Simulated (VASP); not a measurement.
# Hg (I4/mmm) in VASP: a series of runs

The runs below take Hg through electric field gradients, with r2SCAN.

All numbers are computed with VASP 6.6.1; they aren't measurements. Logs are shortened: lines on timing, memory, paths and dates and some standing lists are left out, and cuts for length are marked.

## Step 1: The cell of the first run

The structure is tetragonal, space group I4/mmm (No. 139). Conventional cell: a = 4.105 Å, b = 4.105 Å, c = 3.574 Å, α = 90.00°, β = 90.00°, γ = 90.00°. Within 4.5 Å of Hg (site symmetry 4/mmm) lie 14 Hg at 3.41 to 4.10 Å.

## Step 2: Electric field gradients, r2SCAN (30.11 Å³/atom)

The input, POSCAR:

```
Hg
1.0
   -2.0523017827      2.0523017827      1.7871122587
    2.0523017827     -2.0523017827      1.7871122587
    2.0523017827      2.0523017827     -1.7871122587
Hg
1
Direct
    0.0000000000      0.0000000000      0.0000000000
```

The input, INCAR.step1:

```
SYSTEM = Hg
ALGO = Normal ; EDIFF = 1E-4
ENCUT = 520 ; GGA = PE
ISMEAR = -1 ; LASPH = .TRUE.
LCHARG = .FALSE. ; LREAL = .FALSE.
LWAVE = .TRUE. ; NBANDS = 12
NELM = 80 ; PREC = Accurate
SIGMA = 0.08
```

The input, INCAR.step2:

```
SYSTEM = Hg
ALGO = Normal ; EDIFF = 1E-8
ENCUT = 520 ; ISIF = 2
ISMEAR = -1 ; ISTART = 1
LASPH = .TRUE. ; LCHARG = .FALSE.
LEFG = .TRUE. ; LMIXTAU = .TRUE.
LREAL = .FALSE. ; LWAVE = .FALSE.
METAGGA = R2SCAN ; NBANDS = 12
NELM = 80 ; PREC = Accurate
SIGMA = 0.08
```

The input, KPOINTS:

```
k-points
0
G
  13 13 13
  0 0 0
```

Potentials or basis: VASP PAW PBE potentials, release 64 (Hg).

Launch:

```console
$ cat potpaw_PBE.64/Hg/POTCAR > POTCAR
$ cp INCAR.step1 INCAR
$ mpirun -np 1 vasp_std > vasp.out
$ cp INCAR.step2 INCAR
$ mpirun -np 1 vasp_std > vasp.out
```

OUTCAR:

```text
SYSTEM = Hg
   EDIFF = 1E-8
   ENCUT = 520
   ISIF = 2
   ISMEAR = -1
   ISTART = 1
   LASPH = .TRUE.
   LREAL = .FALSE.
   METAGGA = R2SCAN
   NELM = 80
   PREC = Accurate

 ion  position               nearest neighbor table
   1  0.000  0.000  0.000-

  LATTYP: Found a body centered tetragonal cell.
 ALAT       =     4.1046035654
 C/A-ratio  =     0.8707843426

  Lattice vectors:

 A1 = (  -2.0523017827,   2.0523017827,   1.7871122587)
 A2 = (   2.0523017827,  -2.0523017827,   1.7871122587)
 A3 = (   2.0523017827,   2.0523017827,  -1.7871122587)

Analysis of symmetry for initial positions (statically):
=====================================================================
 Subroutine PRICEL returns:
 Original cell was already a primitive cell.

 Routine SETGRP: Setting up the symmetry group for a
 body centered tetragonal supercell.

 Subroutine GETGRP returns: Found 16 space group operations
 (whereof 16 operations were pure point group operations)
 out of a pool of 16 trial point group operations.

The static configuration has the point symmetry D_4h.

Analysis of symmetry for dynamics (positions and initial velocities):
=====================================================================
 Subroutine PRICEL returns:
 Original cell was already a primitive cell.

 Routine SETGRP: Setting up the symmetry group for a
 body centered tetragonal supercell.

 Subroutine GETGRP returns: Found 16 space group operations
 (whereof 16 operations were pure point group operations)
 out of a pool of 16 trial point group operations.

The dynamic configuration has the point symmetry D_4h.

 Subroutine INISYM returns: Found 16 space group operations
 (whereof 16 operations are pure point group operations),
 and found     1 'primitive' translations

----------------------------------------------------------------------------------------

                                     Primitive cell

  volume of cell :      30.1089

  direct lattice vectors                    reciprocal lattice vectors
    -2.052301783  2.052301783  1.787112259     0.000000000  0.243628887  0.279780969
     2.052301783 -2.052301783  1.787112259     0.243628887  0.000000000  0.279780969
     2.052301783  2.052301783 -1.787112259     0.243628887  0.243628887  0.000000000

  length of vectors
     3.408468196  3.408468196  3.408468196     0.370988444  0.370988444  0.344543277

  position of ions in fractional coordinates (direct lattice)
     0.000000000  0.000000000  0.000000000

  ion indices of the primitive-cell ions
   primitive index   ion index
                 1           1

----------------------------------------------------------------------------------------

 KPOINTS: k-points

Automatic generation of k-mesh.
 Grid dimensions read from file:
 generate k-points for:   13   13   13

 Generating k-lattice:

  Cartesian coordinates                     Fractional coordinates (reciprocal lattice)
     0.000000000  0.018740684  0.021521613     0.076923077 -0.000000000  0.000000000
     0.018740684  0.000000000  0.021521613    -0.000000000  0.076923077  0.000000000
     0.018740684  0.018740684  0.000000000     0.000000000  0.000000000  0.076923077

  Length of vectors
     0.028537573  0.028537573  0.026503329

  Shift w.r.t. Gamma in fractional coordinates (k-lattice)
     0.000000000  0.000000000  0.000000000

 Subroutine IBZKPT returns following result:
 ===========================================

 Found    196 irreducible k-points:

 Following reciprocal coordinates:
            Coordinates               Weight
  0.000000  0.000000  0.000000      1.000000
  0.076923  0.000000 -0.000000      8.000000
  0.153846 -0.000000  0.000000      8.000000
  0.230769  0.000000 -0.000000      8.000000
  0.307692 -0.000000  0.000000      8.000000
  0.384615 -0.000000  0.000000      8.000000
[... 16 lines left out ...]
  0.384615  0.153846 -0.000000     16.000000
  0.461538  0.153846  0.000000     16.000000
 [... further k-points ...]
   k-points           NKPTS =    196   k-points in BZ     NKDIM =    196   number of bands    NBANDS=     12
   number of dos      NEDOS =    301   number of ions     NIONS =      1
   total plane-waves  NPLWV =  21952
   dimension x,y,z NGX =    28 NGY =   28 NGZ =   28
   dimension x,y,z NGXF=    56 NGYF=   56 NGZF=   56
   ions per type =               1
   NGX,Y,Z   is equivalent  to a cutoff of  13.66, 13.66, 13.66 a.u.
   NGXF,Y,Z  is equivalent  to a cutoff of  27.31, 27.31, 27.31 a.u.
 SYSTEM =  Hg
   PREC   = accura    normal or accurate (medium, high low for compatibility)
   ISTART =      1    job   : 0-new  1-cont  2-samecut
   ICHARG =      0    charge: 1-file 2-atom 10-const
   ISPIN  =      1    spin polarized calculation?
   LNONCOLLINEAR =      F non collinear calculations
   LSORBIT =      F    spin-orbit coupling
   LASPH  =      T    aspherical Exc in radial PAW
   ENCUT  =  520.0 eV  38.22 Ry    6.18 a.u.   6.34  6.34  6.34*2*pi/ulx,y,z
   NELM   =     80;   NELMIN=  2; NELMDL=  0     # of ELM steps
   EDIFF  = 0.1E-07   stopping-criterion for ELM
   LREAL  =      F    real-space projection
   EDIFFG = 0.1E-06   stopping-criterion for IOM
   NSW    =      0    number of steps for IOM
   IBRION =     -1    ionic relax: 0-MD 1-quasi-New 2-CG
   NFREE  =      0    steps in history (QN), initial steepest desc. (CG)
   ISIF   =      2    stress and relaxation
   ISYM   =      2    0-nonsym 1-usesym 2-fastsym
   POTIM  = 0.5000    time-step for ionic-motion
   TEBEG  =    0.0;   TEEND  =   0.0 temperature during run
   PSTRESS=    0.0 pullay stress
   NELECT =      12.0000    total number of electrons
   NUPDOWN=      -1.0000    fix difference up-down
   EMIN   =  10.00;   EMAX   =-10.00  energy-range for DOS
   EFERMI =   0.00;   METHOD = LEGACY
   ISMEAR =    -1;   SIGMA  =   0.08  broadening in eV -4-tet -1-fermi 0-gaus
   EFERMI_NEDOS =   21; number of points for ismear=-14 and -15
   IALGO  =     38    algorithm
   IMIX   =      4    mixing-type and parameters
     AMIX     =   0.40;   BMIX     =  1.00
     AMIX_MAG =   1.60;   BMIX_MAG =  1.00
  volume/ion in A,a.u.               =      30.11       203.18
  Fermi-wavevector in a.u.,A,eV,Ry     =   1.204769  2.276683 19.748429  1.451469
  Thomas-Fermi vector in A             =   2.340485
   LORBIT       =      0    0 simple, 1 ext, 2 COOP (PROOUT), +10 PAW based schemes
   METAGGA = R2SCAN    functional components
   LHFCALC =     F    Hartree Fock is set to
   AEXX    =    0.0000 exact exchange contribution
   IVDW    =     0    specifies the selected vdW correction
   LEPSILON=     F    determine dielectric tensor
   LRPA    =     F    only Hartree local field effects (RPA)
 non-spin polarized calculation
  energy-cutoff  :      520.00
  volume of cell :       30.11
 maximum number of plane-waves:       855
 NGX is ok and might be reduce to    28

 number of electron      12.0000002 magnetization

 Free energy of the ion-electron system (eV)
  ---------------------------------------------------
  ext. energy  EPLUGINS =         0.00000000
  ---------------------------------------------------
  free energy    TOTEN  =       -49.35003525 eV

  energy without entropy =      -49.34709274  energy(sigma->0) =      -49.34856400

 E-fermi :   0.9312     XC(G=0): -10.0415

 val. band max:        0.8972747312   @ k =  -0.3846  -0.3846   0.3077
 cond. band min:       0.9847568012   @ k =   0.4615   0.0769   0.0000
 fundamental gap:      0.0874820701
 Fermi energy:         0.9312272318

 k-point     1 :       0.0000    0.0000    0.0000
  band No.  band energies     occupation
      1      -6.5106      2.00000
      2      -5.9986      2.00000
      3      -5.7320      2.00000
      4      -5.7320      2.00000
      5      -5.4973      2.00000
      6      -5.1998      2.00000
      7      13.3233      0.00000
      8      13.3233      0.00000
      9      15.7584      0.00000
     10      16.4932      0.00000
     11      16.4932      0.00000
     12      17.3145      0.00000
[... 331 lines left out ...]
 k-point    24 :       0.4615    0.1538    0.0000
  band No.  band energies     occupation
      1      -6.1755      2.00000
      2      -6.0483      2.00000
      3      -5.3894      2.00000
      4      -5.2176      2.00000
      5      -5.0464      2.00000
      6      -1.0001      2.00000
      7       2.0746      0.00000
      8       6.5788      0.00000
      9       9.8149      0.00000
     10      14.2641      0.00000
     11      17.2295      0.00000
     12      18.4097      0.00000

 [... further k-points ...]

------------------------ aborting loop because EDIFF is reached ----------------------------------------

  FORCE on cell =-STRESS in cart. coord.  units (eV):
  Direction    XX          YY          ZZ          XY          YZ          ZX
  --------------------------------------------------------------------------------------
  -------------------------------------------------------------------------------------
  Total       -0.2413544     -0.2413544     -0.1834956      0.0000000     -0.0000000      0.0000000
  in kB      -12.8431486    -12.8431486     -9.7643213      0.0000000     -0.0000000      0.0000000
  external PRESSURE =     -11.8168728 kB  Pullay stress =       0.0000000 kB

 VOLUME and BASIS-vectors are now :
 -----------------------------------------------------------------------------
  energy-cutoff  :      520.00
  volume of cell :       30.11
      direct lattice vectors                 reciprocal lattice vectors
    -2.052301783  2.052301783  1.787112259     0.000000000  0.243628887  0.279780969
     2.052301783 -2.052301783  1.787112259     0.243628887  0.000000000  0.279780969
     2.052301783  2.052301783 -1.787112259     0.243628887  0.243628887  0.000000000

 POSITION                                       TOTAL-FORCE (eV/Angst)
 -----------------------------------------------------------------------------------
      0.00000      0.00000      0.00000         0.000000      0.000000     -0.000000
 -----------------------------------------------------------------------------------
    total drift:                               -0.000000     -0.000000     -0.000000

  FREE ENERGIE OF THE ION-ELECTRON SYSTEM (eV)
  ---------------------------------------------------
  free  energy   TOTEN  =       -49.3500352469 eV

  energy  without entropy=      -49.3470927437  energy(sigma->0) =      -49.34856400

 Electric field gradients (V/A^2)
---------------------------------------------------------------------
 ion       V_xx      V_yy      V_zz      V_xy      V_xz      V_yz
---------------------------------------------------------------------
   1       1.190     1.190    -2.379    -0.000    -0.000    -0.000
---------------------------------------------------------------------

 Electric field gradients after diagonalization (V/A^2)
 (convention: |V_zz| > |V_xx| > |V_yy|)
----------------------------------------------------------------------
 ion       V_xx      V_yy      V_zz     asymmetry (V_yy - V_xx)/ V_zz
----------------------------------------------------------------------
   1       1.190     1.189    -2.379       0.000
----------------------------------------------------------------------

           NMR quadrupolar parameters

 Cq : quadrupolar parameter    Cq=e*Q*V_zz/h
 eta: asymmetry parameters     (V_yy - V_xx)/ V_zz
 Q  : nuclear electric quadrupole moment in mb (millibarn)
----------------------------------------------------------------------
 ion       Cq(MHz)       eta       Q (mb)
----------------------------------------------------------------------
   1      -0.006       0.000       1.000
----------------------------------------------------------------------
```

Run time: 3.6 min. Hardware: 1 thread of Intel Xeon Platinum 8488C (Sapphire Rapids), shared host; peak memory 0.22 GiB.

What came out:

```
Free energy                             : -49.3500 eV
Pressure                                : -1.2 GPa
Band gap on the k mesh                  : zero (bands 6 and 7 overlap by 1.51 eV)
Largest electric field gradient by atom : Hg -2.4 V/Å²
```

Levels at points of the mesh, in eV from the Fermi level:
```csv
k point,band 4,band 5,band 6,band 7,band 8,band 9
"(0.00, 0.00, 0.00)",-6.66,-6.43,-6.13,12.39,12.39,14.83
```

Electric field gradients, principal values (V/Å²):
| atom | least | middle | greatest (by size) |
| --- | --- | --- | --- |
| 1 Hg | 1.189 | 1.190 | -2.379 |

Caveat: without QUAD_EFG the Cq values of the log hold for a quadrupole moment of 1 mb, not for the nuclei; the PAW data sets were made with another functional, which shifts forces and pressure a little; spin-orbit coupling is left out, which moves the levels of the heavy elements.

(Part 1 of 2 ends here.)

The gap in the log of VASP goes by the Fermi energy; the results here count the filled bands.